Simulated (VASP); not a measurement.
# MgO2 (R-3m) in VASP: further runs, part 2 of 3

VASP 6.6.1.

### 3 Single point, PBEsol (strain +0.015 along x and y, +0.030 along z)

Input file INCAR:

```
SYSTEM = MgO2
PREC = Accurate
ENCUT = 520
EDIFF = 1E-6
ISMEAR = 0
SIGMA = 0.05
LREAL = .FALSE.
LASPH = .TRUE.
NELM = 60
ALGO = Normal
ISIF = 2
LWAVE = .FALSE.
LCHARG = .TRUE.
GGA = PS
LELF = .TRUE.
LVHAR = .TRUE.
NBANDS = 14
```

Input file KPOINTS:

```
regular mesh
0
G
  12 12 12
  0 0 0
```

Input file POSCAR:

```
MgO2
1.0
    1.6288324313      0.9404068427      3.5987982411
   -1.6288324313      0.9404068427      3.5987982411
    0.0000000000     -1.8808136853      3.5987982411
Mg O
1 2
Direct
    0.0000000000      0.0000000000      0.0000000000
    0.4287860000      0.4287860000      0.4287860000
    0.5712140000      0.5712140000      0.5712140000
```

Potentials or basis: VASP PAW PBE potentials, release 64 (Mg, O).

Started as:

```sh
$ cat potpaw_PBE.64/Mg/POTCAR potpaw_PBE.64/O/POTCAR > POTCAR
$ mpirun -np 1 vasp_std > vasp.out
```

OUTCAR:

```text
SYSTEM = MgO2
   PREC = Accurate
   ENCUT = 520
   EDIFF = 1E-6
   ISMEAR = 0
   LREAL = .FALSE.
   LASPH = .TRUE.
   NELM = 60
   ISIF = 2
   GGA = PS

 ion  position               nearest neighbor table
   1  0.000  0.000  0.000-   3 2.14   3 2.14   2 2.14   2 2.14   3 2.14   2 2.14
   2  0.429  0.429  0.429-   3 1.54   1 2.14   1 2.14   1 2.14
   3  0.571  0.571  0.571-   2 1.54   1 2.14   1 2.14   1 2.14

  LATTYP: Found a trigonal (rhomboedric) cell.
 ALAT       =     4.0606414394
 COS(alpha) =     0.6781944523

  Lattice vectors:

 A1 = (   1.6288324313,   0.9404068427,   3.5987982411)
 A2 = (  -1.6288324313,   0.9404068427,   3.5987982411)
 A3 = (   0.0000000000,  -1.8808136853,   3.5987982411)

Analysis of symmetry for initial positions (statically):
=====================================================================
 Subroutine PRICEL returns:
 Original cell was already a primitive cell.

 Routine SETGRP: Setting up the symmetry group for a
 trigonal (rhombohedral) supercell.

 Subroutine GETGRP returns: Found 12 space group operations
 (whereof 12 operations were pure point group operations)
 out of a pool of 12 trial point group operations.

The static configuration has the point symmetry D_3d.

Analysis of symmetry for dynamics (positions and initial velocities):
=====================================================================
 Subroutine PRICEL returns:
 Original cell was already a primitive cell.

 Routine SETGRP: Setting up the symmetry group for a
 trigonal (rhombohedral) supercell.

 Subroutine GETGRP returns: Found 12 space group operations
 (whereof 12 operations were pure point group operations)
 out of a pool of 12 trial point group operations.

The dynamic configuration has the point symmetry D_3d.

 Subroutine INISYM returns: Found 12 space group operations
 (whereof 12 operations are pure point group operations),
 and found     1 'primitive' translations

----------------------------------------------------------------------------------------

                                     Primitive cell
[... 126 lines left out ...]
  energy-cutoff  :      520.00
  volume of cell :       33.08
 maximum number of plane-waves:       904
   NGX = 15   NGY = 15   NGZ = 15

 number of electron      13.9999999 magnetization

 Free energy of the ion-electron system (eV)
  ---------------------------------------------------
  ext. energy  EPLUGINS =         0.00000000
  ---------------------------------------------------
  free energy    TOTEN  =       -17.09329641 eV

  energy without entropy =      -17.09329641  energy(sigma->0) =      -17.09329641

 E-fermi :   2.2876     XC(G=0): -10.1688

 val. band max:        2.0117588332   @ k =   0.5000   0.5000   0.5000
 cond. band min:       3.6865229549   @ k =   0.5000   0.5000   0.5000
 fundamental gap:      1.6747641217
 Fermi energy:         2.2876399866

 k-point     1 :       0.0000    0.0000    0.0000
  band No.  band energies     occupation
      1     -18.5405      2.00000
      2     -12.5210      2.00000
      3      -5.2107      2.00000
      4      -0.9521      2.00000
      5      -0.9521      2.00000
      6       1.2994      2.00000
      7       1.2994      2.00000
      8       6.3219      0.00000
      9       6.4006      0.00000
     10      13.4383      0.00000
     11      15.2437      0.00000
     12      16.6551      0.00000
     13      16.6551      0.00000
     14      17.9641      0.00000
[... 377 lines left out ...]
      1     -18.0340      2.00000
      2     -12.8020      2.00000
      3      -4.2441      2.00000
      4      -3.2489      2.00000
      5      -1.6628      2.00000
      6       0.6536      2.00000
      7       0.8869      2.00000
      8       5.6164      0.00000
      9      11.0475      0.00000
     10      11.9113      0.00000
     11      14.0422      0.00000
     12      15.7377      0.00000
     13      15.9048      0.00000
     14      18.6616      0.00000

 [... further k-points ...]

------------------------ aborting loop because EDIFF is reached ----------------------------------------

  FORCE on cell =-STRESS in cart. coord.  units (eV):
  Direction    XX          YY          ZZ          XY          YZ          ZX
  --------------------------------------------------------------------------------------
  -------------------------------------------------------------------------------------
  Total       -1.7125945     -1.7125945     -3.9746642      0.0000000     -0.0000000     -0.0000000
  in kB      -82.9591289    -82.9591289   -192.5351776      0.0000000     -0.0000000     -0.0000000
  external PRESSURE =    -119.4844785 kB  Pullay stress =       0.0000000 kB

 VOLUME and BASIS-vectors are now :
 -----------------------------------------------------------------------------
  energy-cutoff  :      520.00
  volume of cell :       33.08
      direct lattice vectors                 reciprocal lattice vectors
     1.628832431  0.940406843  3.598798241     0.306968348  0.177228258  0.092623512
    -1.628832431  0.940406843  3.598798241    -0.306968348  0.177228258  0.092623512
     0.000000000 -1.880813685  3.598798241     0.000000000 -0.354456516  0.092623512

 POSITION                                       TOTAL-FORCE (eV/Angst)
 -----------------------------------------------------------------------------------
      0.00000      0.00000      0.00000         0.000000      0.000000     -0.000000
      0.00000      0.00000      4.62934         0.000000      0.000000      0.643989
      0.00000      0.00000      6.16705         0.000000     -0.000000     -0.643989
 -----------------------------------------------------------------------------------
    total drift:                                0.000000     -0.000000      0.000000

  FREE ENERGIE OF THE ION-ELECTRON SYSTEM (eV)
  ---------------------------------------------------
  free  energy   TOTEN  =       -17.0932964140 eV

  energy  without entropy=      -17.0932964140  energy(sigma->0) =      -17.09329641
```

OSZICAR:

```text
N       E                     dE             d eps       ncg     rms          rms(c)
DAV:   1     0.449565389052E+02    0.44957E+02   -0.75334E+03  5820   0.907E+02
DAV:   2    -0.158951810436E+02   -0.60852E+02   -0.56492E+02  6898   0.189E+02
DAV:   3    -0.182972133733E+02   -0.24020E+01   -0.23949E+01  6120   0.364E+01
DAV:   4    -0.183067763549E+02   -0.95630E-02   -0.95626E-02  6384   0.263E+00
DAV:   5    -0.183068249284E+02   -0.48574E-04   -0.48573E-04  6222   0.178E-01    0.791E+00
DAV:   6    -0.172152625104E+02    0.10916E+01   -0.16494E+00  5502   0.106E+01    0.350E+00
DAV:   7    -0.171040490709E+02    0.11121E+00   -0.13874E-01  5748   0.319E+00    0.166E+00
DAV:   8    -0.170925528233E+02    0.11496E-01   -0.53095E-02  5544   0.214E+00    0.226E-01
DAV:   9    -0.170932077081E+02   -0.65488E-03   -0.97976E-03  6342   0.706E-01    0.911E-02
DAV:  10    -0.170932652471E+02   -0.57539E-04   -0.54639E-04  5778   0.215E-01    0.397E-02
DAV:  11    -0.170932939384E+02   -0.28691E-04   -0.81592E-05  5592   0.725E-02    0.685E-03
DAV:  12    -0.170932960924E+02   -0.21540E-05   -0.34158E-06  6402   0.143E-02    0.246E-03
DAV:  13    -0.170932964140E+02   -0.32165E-06   -0.27123E-07  4088   0.450E-03
   1 F= -.17093296E+02 E0= -.17093296E+02  d E =-.301609E-17
```

stdout:

```text
POSCAR found type information on POSCAR MgO
 POSCAR found :  2 types and       3 ions
 scaLAPACK will be used
 -----------------------------------------------------------------------------
|                                                                             |
|                                                                             |
|     You enforced a specific xc type in the INCAR file but a different       |
|     I HOPE YOU KNOW WHAT YOU ARE DOING!                                     |
|                                                                             |
 -----------------------------------------------------------------------------

 LDA part: xc-table for (Slater+PW92), standard interpolation
 POSCAR, INCAR and KPOINTS ok, starting setup
 FFT: planning ... GRIDC
 FFT: planning ... GRID_SOFT
 FFT: planning ... GRID
 WAVECAR not read
 entering main loop
```

Run time: 76 s. Hardware: 1 thread of Intel Xeon Platinum 8488C (Sapphire Rapids), shared host; peak memory 0.22 GiB.

What came out:

* Free energy: -17.0933 eV
* Pressure: -11.9 GPa
* Largest force: 0.644 eV/Å
* Band gap on the k mesh: 1.67 eV

Forces on the atoms (eV/Å):
```
Mg   0.000  0.000  0.000
O    0.000  0.000  0.644
O    0.000  0.000 -0.644
```

Levels at points of the mesh, in eV from the valence-band top:
```
           k point  band 4  band 5  band 6  band 7  band 8  band 9  band 10  band 11
(0.00, 0.00, 0.00)   -2.96   -2.96   -0.71   -0.71    4.31    4.39    11.43    13.23
(0.50, 0.00, 0.00)   -5.58   -3.27   -1.16   -1.10    3.64    8.42     9.79    12.14
(0.50, 0.50, 0.00)   -4.94   -3.92   -2.07   -0.12    2.95    7.79    10.72    11.66
(0.50, 0.50, 0.50)   -3.43   -3.43    0.00    0.00    1.67    5.03     8.71    13.91
```

Caveat: the cell differs from its parent crystal (strain +0.015 along x and y, +0.030 along z); the stress differs along the axes, from -19 to -8 GPa; the PAW data sets were made with another functional, which shifts forces and pressure a little.

### 4 Single point, PBEsol (strain +0.030 along x and y, +0.015 along z)

Input file INCAR:

```
SYSTEM = MgO2
PREC = Accurate
ENCUT = 520
EDIFF = 1E-6
ISMEAR = 0
SIGMA = 0.05
LREAL = .False.
LASPH = .True.
NELM = 80
ALGO = Normal
ISIF = 2
LWAVE = .False.
LCHARG = .False.
GGA = PS
NBANDS = 14
```

Input file KPOINTS:

```
Automatic mesh
0
Gamma
  12 12 12
  0 0 0
```

Input file POSCAR:

```
MgO2
1.0
    1.6529038465      0.9543044807      3.5463885580
   -1.6529038465      0.9543044807      3.5463885580
    0.0000000000     -1.9086089614      3.5463885580
Mg O
1 2
Direct
    0.0000000000      0.0000000000      0.0000000000
    0.4287860000      0.4287860000      0.4287860000
    0.5712140000      0.5712140000      0.5712140000
```

Potentials or basis: VASP PAW PBE potentials, release 64 (Mg, O).

Started as:

```sh
$ cat potpaw_PBE.64/Mg/POTCAR potpaw_PBE.64/O/POTCAR > POTCAR
$ mpirun -np 1 vasp_std > vasp.out
```

OUTCAR:

```text
SYSTEM = MgO2
   PREC = Accurate
   ENCUT = 520
   EDIFF = 1E-6
   ISMEAR = 0
   LREAL = .False.
   LASPH = .True.
   NELM = 80
   ISIF = 2
   GGA = PS

 ion  position               nearest neighbor table
   1  0.000  0.000  0.000-   3 2.16   2 2.16   3 2.16   3 2.16   2 2.16   2 2.16
   2  0.429  0.429  0.429-   3 1.52   1 2.16   1 2.16   1 2.16
   3  0.571  0.571  0.571-   2 1.52   1 2.16   1 2.16   1 2.16

  LATTYP: Found a trigonal (rhomboedric) cell.
 ALAT       =     4.0273638986
 COS(alpha) =     0.6631136373

  Lattice vectors:

 A1 = (   1.6529038465,   0.9543044807,   3.5463885580)
 A2 = (  -1.6529038465,   0.9543044807,   3.5463885580)
 A3 = (   0.0000000000,  -1.9086089614,   3.5463885580)

Analysis of symmetry for initial positions (statically):
=====================================================================
 Subroutine PRICEL returns:
 Original cell was already a primitive cell.

 Routine SETGRP: Setting up the symmetry group for a
 trigonal (rhombohedral) supercell.

 Subroutine GETGRP returns: Found 12 space group operations
 (whereof 12 operations were pure point group operations)
 out of a pool of 12 trial point group operations.

The static configuration has the point symmetry D_3d.
[... 182 lines left out ...]
     10      13.5163      0.00000
     11      15.3767      0.00000
     12      16.2651      0.00000
     13      16.2651      0.00000
     14      17.5528      0.00000
[... 377 lines left out ...]
      1     -18.2780      2.00000
      2     -12.6886      2.00000
      3      -4.2992      2.00000
      4      -3.3157      2.00000
      5      -1.7828      2.00000
      6       0.6931      2.00000
      7       1.0125      2.00000
      8       5.9240      0.00000
      9      10.7204      0.00000
     10      11.5192      0.00000
     11      13.8862      0.00000
     12      15.6570      0.00000
     13      16.0042      0.00000
     14      18.3232      0.00000

 [... further k-points ...]

------------------------ aborting loop because EDIFF is reached ----------------------------------------

  FORCE on cell =-STRESS in cart. coord.  units (eV):
  Direction    XX          YY          ZZ          XY          YZ          ZX
  --------------------------------------------------------------------------------------
  -------------------------------------------------------------------------------------
  Total       -2.3852863     -2.3852863     -2.7474661      0.0000000      0.0000000      0.0000000
  in kB     -113.8620418   -113.8620418   -131.1507583      0.0000000      0.0000000      0.0000000
  external PRESSURE =    -119.6249473 kB  Pullay stress =       0.0000000 kB

 VOLUME and BASIS-vectors are now :
 -----------------------------------------------------------------------------
  energy-cutoff  :      520.00
  volume of cell :       33.56
      direct lattice vectors                 reciprocal lattice vectors
     1.652903847  0.954304481  3.546388558     0.302497935  0.174647264  0.093992333
    -1.652903847  0.954304481  3.546388558    -0.302497935  0.174647264  0.093992333
     0.000000000 -1.908608961  3.546388558     0.000000000 -0.349294528  0.093992333

 POSITION                                       TOTAL-FORCE (eV/Angst)
 -----------------------------------------------------------------------------------
      0.00000      0.00000      0.00000         0.000000      0.000000      0.000000
      0.00000      0.00000      4.56193        -0.000000      0.000000      0.189957
      0.00000      0.00000      6.07724        -0.000000     -0.000000     -0.189957
 -----------------------------------------------------------------------------------
    total drift:                                0.000000     -0.000000      0.000000

  FREE ENERGIE OF THE ION-ELECTRON SYSTEM (eV)
  ---------------------------------------------------
  free  energy   TOTEN  =       -17.0831969449 eV

  energy  without entropy=      -17.0831969449  energy(sigma->0) =      -17.08319694
```

OSZICAR:

```text
N       E                     dE             d eps       ncg     rms          rms(c)
DAV:   1     0.465861580766E+02    0.46586E+02   -0.74492E+03  5708   0.904E+02
DAV:   2    -0.159032331299E+02   -0.62489E+02   -0.58172E+02  6970   0.190E+02
DAV:   3    -0.183376078944E+02   -0.24344E+01   -0.24277E+01  6174   0.373E+01
DAV:   4    -0.183470944523E+02   -0.94866E-02   -0.94863E-02  6330   0.266E+00
DAV:   5    -0.183471437149E+02   -0.49263E-04   -0.49262E-04  6210   0.182E-01    0.796E+00
DAV:   6    -0.172073188234E+02    0.11398E+01   -0.17557E+00  5616   0.109E+01    0.349E+00
DAV:   7    -0.170943719776E+02    0.11295E+00   -0.13713E-01  5790   0.318E+00    0.168E+00
DAV:   8    -0.170823321656E+02    0.12040E-01   -0.55931E-02  5544   0.220E+00    0.232E-01
DAV:   9    -0.170831080081E+02   -0.77584E-03   -0.10545E-02  6348   0.737E-01    0.937E-02
DAV:  10    -0.170831651663E+02   -0.57158E-04   -0.65721E-04  5838   0.231E-01    0.426E-02
DAV:  11    -0.170831943258E+02   -0.29159E-04   -0.10074E-04  5580   0.802E-02    0.685E-03
DAV:  12    -0.170831965286E+02   -0.22028E-05   -0.36211E-06  6594   0.150E-02    0.253E-03
DAV:  13    -0.170831969449E+02   -0.41635E-06   -0.34208E-07  4230   0.486E-03
   1 F= -.17083197E+02 E0= -.17083197E+02  d E =-.336478E-20
```

Wall time 73 s (1 thread of Intel Xeon Platinum 8488C (Sapphire Rapids), shared host); peak memory 0.23 GiB.

Results:

* Free energy: -17.0832 eV
* Pressure: -12.0 GPa
* Largest force: 0.190 eV/Å
* Band gap on the k mesh: 1.98 eV

Forces in eV/Å, atoms in the order of the input:
```
Mg   0.000  0.000  0.000
O    0.000  0.000  0.190
O    0.000  0.000 -0.190
```

Caveat: the cell differs from its parent crystal (strain +0.030 along x and y, +0.015 along z); the cell stands under tension; the PAW data sets were made with another functional, which shifts forces and pressure a little.

(Continued in part 3 of 3.)
